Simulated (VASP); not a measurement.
# Te (P6_3/mmc) in VASP: a series of runs

Runs on Te. Level: PBE. Tasks: single point.

Program: VASP 6.6.1. These are calculated values, not measurements. Logs are shortened: lines on timing, memory, paths and dates and some standing lists are left out, and cuts for length are marked.

## 1. The cell of the first run

Symmetry: P6_3/mmc, No. 194, hexagonal system. The conventional cell has a = 2.861 Å, b = 2.861 Å, c = 4.441 Å, α = 90.00°, β = 90.00°, γ = 120.00°. Within 3.6 Å of Te (site symmetry -6m2) lie 12 Te at 2.77 to 2.86 Å.

This isn't the form of Te at room conditions, which is trigonal, of chains.

## 2. Single point, PBE (15.74 Å³/atom)

INCAR reads:

```
SYSTEM = Te
PREC = Accurate
ENCUT = 520
EDIFF = 1E-6
ISMEAR = -1
SIGMA = 0.1
LREAL = .FALSE.
LASPH = .TRUE.
NELM = 60
ALGO = Normal
ISIF = 2
LWAVE = .FALSE.
LCHARG = .FALSE.
GGA = PE
NBANDS = 13
```

KPOINTS reads:

```
Automatic mesh
0
G
  14 14 8
  0 0 0
```

POSCAR reads:

```
Te
1.0
    2.8605965652      0.0000000000      0.0000000000
   -1.4302982826      2.4773492955      0.0000000000
    0.0000000000      0.0000000000      4.4414253919
Te
2
Direct
    0.3333333333      0.6666666667      0.2500000000
    0.6666666667      0.3333333333      0.7500000000
```

Potentials or basis: VASP PAW PBE potentials, release 64 (Te).

Started as:

```console
$ cat potpaw_PBE.64/Te/POTCAR > POTCAR
$ mpirun -np 1 vasp_std > vasp.out
```

OUTCAR:

```text
SYSTEM = Te
   PREC = Accurate
   ENCUT = 520
   EDIFF = 1E-6
   ISMEAR = -1
   LREAL = .FALSE.
   LASPH = .TRUE.
   NELM = 60
   ISIF = 2
   GGA = PE

 ion  position               nearest neighbor table
   1  0.333  0.667  0.250-   2 2.77   2 2.77   2 2.77   2 2.77   2 2.77   2 2.77
   2  0.667  0.333  0.750-   1 2.77   1 2.77   1 2.77   1 2.77   1 2.77   1 2.77

  LATTYP: Found a hexagonal cell.
 ALAT       =     2.8605965652
 C/A-ratio  =     1.5526220810

  Lattice vectors:

 A1 = (   2.8605965652,   0.0000000000,   0.0000000000)
 A2 = (  -1.4302982826,   2.4773492955,   0.0000000000)
 A3 = (   0.0000000000,   0.0000000000,   4.4414253919)

Analysis of symmetry for initial positions (statically):
=====================================================================
 Subroutine PRICEL returns:
 Original cell was already a primitive cell.

 Routine SETGRP: Setting up the symmetry group for a
 hexagonal supercell.

 Subroutine GETGRP returns: Found 24 space group operations
 (whereof 12 operations were pure point group operations)
 out of a pool of 24 trial point group operations.

The static configuration has the point symmetry D_3d.
 The point group associated with its full space group is D_6h.

Analysis of symmetry for dynamics (positions and initial velocities):
=====================================================================
 Subroutine PRICEL returns:
 Original cell was already a primitive cell.

 Routine SETGRP: Setting up the symmetry group for a
 hexagonal supercell.

 Subroutine GETGRP returns: Found 24 space group operations
 (whereof 12 operations were pure point group operations)
 out of a pool of 24 trial point group operations.

The dynamic configuration has the point symmetry D_3d.
 The point group associated with its full space group is D_6h.

 Subroutine INISYM returns: Found 24 space group operations
 (whereof 12 operations are pure point group operations),
 and found     1 'primitive' translations

----------------------------------------------------------------------------------------

                                     Primitive cell

  volume of cell :      31.4750

  direct lattice vectors                    reciprocal lattice vectors
     2.860596565  0.000000000  0.000000000     0.349577432  0.201828624  0.000000000
    -1.430298283  2.477349295  0.000000000     0.000000000  0.403657248  0.000000000
     0.000000000  0.000000000  4.441425392     0.000000000  0.000000000  0.225152943

  length of vectors
     2.860596565  2.860596565  4.441425392     0.403657248  0.403657248  0.225152943

  position of ions in fractional coordinates (direct lattice)
     0.333333333  0.666666667  0.250000000
[... 91 lines left out ...]
   EMIN   =  10.00;   EMAX   =-10.00  energy-range for DOS
   EFERMI =   0.00;   METHOD = LEGACY
   ISMEAR =    -1;   SIGMA  =   0.10  broadening in eV -4-tet -1-fermi 0-gaus
   EFERMI_NEDOS =   21; number of points for ismear=-14 and -15
   IALGO  =     38    algorithm
   IMIX   =      4    mixing-type and parameters
     AMIX     =   0.40;   BMIX     =  1.00
     AMIX_MAG =   1.60;   BMIX_MAG =  1.00
  volume/ion in A,a.u.               =      15.74       106.20
  Fermi-wavevector in a.u.,A,eV,Ry     =   1.187080  2.243255 19.172758  1.409158
  Thomas-Fermi vector in A             =   2.323239
   LORBIT       =      0    0 simple, 1 ext, 2 COOP (PROOUT), +10 PAW based schemes
   GGA     = PE    functional components
   LHFCALC =     F    Hartree Fock is set to
   AEXX    =    0.0000 exact exchange contribution
   IVDW    =     0    specifies the selected vdW correction
   LEPSILON=     F    determine dielectric tensor
   LRPA    =     F    only Hartree local field effects (RPA)
 non-spin polarized calculation
  energy-cutoff  :      520.00
  volume of cell :       31.48
 maximum number of plane-waves:       868
 NGX is ok and might be reduce to    24

 number of electron      11.9999999 magnetization

 Free energy of the ion-electron system (eV)
  ---------------------------------------------------
  ext. energy  EPLUGINS =         0.00000000
  ---------------------------------------------------
  free energy    TOTEN  =         0.24123364 eV

  energy without entropy =        0.26710732  energy(sigma->0) =        0.25417048

 E-fermi :  18.6514     XC(G=0): -12.9037

 val. band max:       18.6407566768   @ k =   0.2857  -0.0000   0.0000
 cond. band min:      18.6604897953   @ k =   0.1429   0.1429   0.2500
 fundamental gap:      0.0197331185
 Fermi energy:        18.6514046521

 k-point     1 :       0.0000    0.0000    0.0000
  band No.  band energies     occupation
      1      -1.9821      2.00000
      2       5.7431      2.00000
      3       7.0472      2.00000
      4      21.5406      0.00000
      5      21.5406      0.00000
      6      24.4479      0.00000
      7      24.4479      0.00000
      8      26.1612      0.00000
      9      26.2329      0.00000
     10      27.5593      0.00000
     11      29.8538      0.00000
     12      29.9840      0.00000
     13      29.9840      0.00000
[... 354 lines left out ...]
  band No.  band energies     occupation
      1       5.4506      2.00000
      2       6.3318      2.00000
      3       9.1430      2.00000
      4      13.8589      2.00000
      5      14.1142      2.00000
      6      14.1225      2.00000
      7      15.2435      2.00000
      8      15.8794      2.00000
      9      19.8328      0.00001
     10      30.1432      0.00000
     11      32.8952      0.00000
     12      33.0705      0.00000
     13      35.8335      0.00000

 [... further k-points ...]

------------------------ aborting loop because EDIFF is reached ----------------------------------------

  FORCE on cell =-STRESS in cart. coord.  units (eV):
  Direction    XX          YY          ZZ          XY          YZ          ZX
  --------------------------------------------------------------------------------------
  -------------------------------------------------------------------------------------
  Total       25.1912247     25.1912247     25.3560812      0.0000000     -0.0000000      0.0000000
  in kB     1282.3117916   1282.3117917   1290.7035009      0.0000000     -0.0000000      0.0000000
  external PRESSURE =    1285.1090281 kB  Pullay stress =       0.0000000 kB

 VOLUME and BASIS-vectors are now :
 -----------------------------------------------------------------------------
  energy-cutoff  :      520.00
  volume of cell :       31.48
      direct lattice vectors                 reciprocal lattice vectors
     2.860596565  0.000000000  0.000000000     0.349577432  0.201828624  0.000000000
    -1.430298283  2.477349295  0.000000000     0.000000000  0.403657248  0.000000000
     0.000000000  0.000000000  4.441425392     0.000000000  0.000000000  0.225152943

 POSITION                                       TOTAL-FORCE (eV/Angst)
 -----------------------------------------------------------------------------------
     -0.00000      1.65157      1.11036        -0.000000      0.000000      0.000000
      1.43030      0.82578      3.33107         0.000000     -0.000000      0.000000
 -----------------------------------------------------------------------------------
    total drift:                               -0.000000      0.000000      0.000000

  FREE ENERGIE OF THE ION-ELECTRON SYSTEM (eV)
  ---------------------------------------------------
  free  energy   TOTEN  =         0.2412336390 eV

  energy  without entropy=        0.2671073185  energy(sigma->0) =        0.25417048
```

stdout:

```text
POSCAR found type information on POSCAR Te
 POSCAR found :  1 types and       2 ions
 scaLAPACK will be used
 LDA part: xc-table for (Slater+PW92), standard interpolation
 POSCAR, INCAR and KPOINTS ok, starting setup
 FFT: planning ... GRIDC
 FFT: planning ... GRID_SOFT
 FFT: planning ... GRID
 WAVECAR not read
 entering main loop
```

Run time: 28 s. Hardware: 1 thread of Intel Xeon 8481C, shared host; peak memory 0.18 GiB.

Results:

```
Free energy            : 0.2412 eV
Pressure               : 128.5 GPa
Band gap on the k mesh : zero (bands 6 and 7 overlap by 9.20 eV)
```

Stress tensor (GPa, compression positive):
```
128.23   0.00   0.00
  0.00 128.23   0.00
  0.00   0.00 129.07
```

Levels at points of the mesh, in eV from the Fermi level:
| k point | band 3 | band 4 | band 5 | band 6 | band 7 | band 8 | band 9 | band 10 |
| --- | --- | --- | --- | --- | --- | --- | --- | --- |
| (0.00, 0.00, 0.00) | -11.60 | 2.89 | 2.89 | 5.80 | 5.80 | 7.51 | 7.58 | 8.91 |
| (0.50, 0.00, 0.00) | -6.72 | -6.24 | -6.17 | -3.19 | -2.50 | 2.43 | 4.06 | 6.83 |
| (0.00, 0.00, 0.50) | -2.00 | -2.00 | 4.51 | 4.51 | 4.51 | 4.51 | 7.72 | 7.72 |
| (0.50, 0.00, 0.50) | -10.89 | -10.89 | -0.22 | -0.22 | 1.63 | 1.63 | 4.34 | 4.34 |

Caveat: the cell stands under pressure; spin-orbit coupling is left out, which moves the levels of the heavy elements.

## 3. Single point, PBE (25.18 Å³/atom)

This run uses another cell than the first one, of 25.18 Å³/atom.

INCAR reads:

```
PREC = Accurate
ENCUT = 520
EDIFF = 1E-6
ISMEAR = -1
SIGMA = 0.1
LREAL = F
LASPH = T
NELM = 100
ALGO = Normal
ISIF = 2
LWAVE = F
LCHARG = T
GGA = PE
LELF = T
LVHAR = T
NBANDS = 13
```

KPOINTS reads:

```
Automatic mesh
0
Gamma
  14 14 8
```

POSCAR reads:

```
Te
1.0
    3.5957377024      0.0000000000      0.0000000000
   -1.7978688512      3.1140001956      0.0000000000
    0.0000000000      0.0000000000      4.4975869884
Te
2
Direct
    0.3333333333      0.6666666667      0.2500000000
    0.6666666667      0.3333333333      0.7500000000
```

Potentials or basis: VASP PAW PBE potentials, release 64 (Te).

Started as:

```console
$ cat potpaw_PBE.64/Te/POTCAR > POTCAR
$ mpirun -np 1 vasp_std > vasp.out
```

Wall time 27 s (1 thread of Intel Xeon 8481C, shared host); peak memory 0.21 GiB.

Results (log left out):

| Property | Result |
| --- | --- |
| Free energy | -5.5346 eV |
| Pressure | 12.8 GPa |
| Band gap on the k mesh | zero (bands 6 and 7 overlap by 3.90 eV) |

Stress tensor (GPa, compression positive):
```
12.77  0.00  0.00
 0.00 12.77  0.00
 0.00  0.00 12.95
```

Levels at points of the mesh, in eV from the Fermi level:
```
           k point  band 2  band 3  band 4  band 5  band 6  band 7  band 8  band 9  band 10  band 11
(0.00, 0.00, 0.00)   -9.10   -6.43   -0.85   -0.85    1.90    1.90    3.73    4.91     6.85     8.44
(0.50, 0.00, 0.00)  -10.86   -4.64   -3.69   -3.12   -2.23   -1.26    2.50    2.52     7.01     7.72
(0.00, 0.00, 0.50)  -13.40    0.10    0.10    0.55    0.55    0.55    0.55    6.48     6.48     7.18
(0.50, 0.00, 0.50)  -11.36   -6.79   -6.79   -1.18   -1.18    1.16    1.16    6.39     6.39     9.40
```

Caveat: the cell stands under pressure; spin-orbit coupling is left out, which moves the levels of the heavy elements.

The gap in the log of VASP goes by the Fermi energy; the results here count the filled bands.